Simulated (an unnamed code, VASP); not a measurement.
## Two plane-wave programs on MgTl2

Contents of INCAR:

```
  PREC = Accurate
  ENCUT = 600
  EDIFF = 1E-6
  ISMEAR = 0
  SIGMA = 0.1
  LREAL = F
  LASPH = T
  NELM = 100
  ALGO = Normal
  ISIF = 3
  LWAVE = F
  LCHARG = F
  GGA = PE
  IBRION = 2
  NSW = 90
  EDIFFG = -0.04
```

Contents of KPOINTS:

```
regular mesh
0
Gamma
  4 4 4
```

POSCAR

```
MgTl2
1.0
    0.0000000000      4.2635385387      4.2635385387
    4.2635385387      0.0000000000      4.2635385387
    4.2635385387      4.2635385387      0.0000000000
Mg Tl
2 4
Direct
    0.0000000000      0.0000000000      0.0000000000
    0.2500000000      0.2500000000      0.2500000000
    0.6250000000      0.6250000000      0.6250000000
    0.1250000000      0.6250000000      0.6250000000
    0.6250000000      0.6250000000      0.1250000000
    0.6250000000      0.1250000000      0.6250000000
```

Input for the unnamed code:

```yaml
crystal:
  lattice:
    - [0.0, 4.2635385387, 4.2635385387]
    - [4.2635385387, 0.0, 4.2635385387]
    - [4.2635385387, 4.2635385387, 0.0]
  atoms:
    - { symbol: Mg, position: [0.0, 0.0, 0.0] }
    - { symbol: Mg, position: [0.25, 0.25, 0.25] }
    - { symbol: Tl, position: [0.625, 0.625, 0.625] }
    - { symbol: Tl, position: [0.125, 0.625, 0.625] }
    - { symbol: Tl, position: [0.625, 0.625, 0.125] }
    - { symbol: Tl, position: [0.625, 0.125, 0.625] }
basis:
  ecutwfc: 420
kpoints:
  mp_grid: { grid: [4, 4, 4] }
hamiltonian:
  xc: pbe
scf:
  occupations: { method: gaussian, width: 0.1 }
  lower_state_search: "off"
output:
  forces: true
  stress: true
  eigenvalues: true
relax:
  adjacent_minimum: "off"
  f_tol: 0.04
  max_steps: 70
  cell: { stress_tol: 0.4 }
```

Alike in both runs: task relaxation of cell and atoms; functional PBE; k mesh 4 × 4 × 4; occupations gaussian, width 0.1 eV; no spin polarisation.

|  | VASP | unnamed code |
| --- | --- | --- |
| version | VASP 6.6.1 | unnamed code |
| potentials or method | VASP PAW PBE potentials, release 64 (Mg, Tl_d), cutoff 600 eV | scalar-relativistic, plane waves, PAW |
| valence electrons in the cell | 56 | 72 |

The unnamed code gave:

- gap on the k mesh at the Fermi level, each at its own relaxed structure (eV): none
- relaxed volume (Å³/atom): 30.69
- relaxed length of the cell vector where the two differ most in proportion (Å): 6.386

Question: What did VASP give for the same quantities?

Answer: gap on the k mesh at the Fermi level, each at its own relaxed structure (eV): none; relaxed volume (Å³/atom): 31.15; relaxed length of the cell vector where the two differ most in proportion (Å): 6.418.

A gap of «none» marks a metal or a gap that the smearing closes. VASP's potentials hold 56 valence electrons a cell and the unnamed code's 72, so a difference there can come from the potentials and not from the codes.

Spin-orbit coupling is off throughout. Noted on VASP's run: the volume moved by over 15 %.

Cost of the runs:

|  | unnamed code | VASP |
| --- | --- | --- |
| wall time | 14 s | not given |
| run on | 1 thread | 1 core |
| processor | Arm Neoverse V2 | Intel Xeon 6975P-C (Granite Rapids) |
| launch command | `dft run input.yaml --threads 1 --pin off --max-ram 2560MiB --backend cpu --events-out ev --progress --plain --runs-dir out` | `mpirun -np 1 vasp_std > vasp.out` |

Each time is that of a single run on a shared host, so it is rough. The unnamed code's time covers its whole relaxation, of 4 steps. The unnamed code was a development build. These times show the scale of the cost.
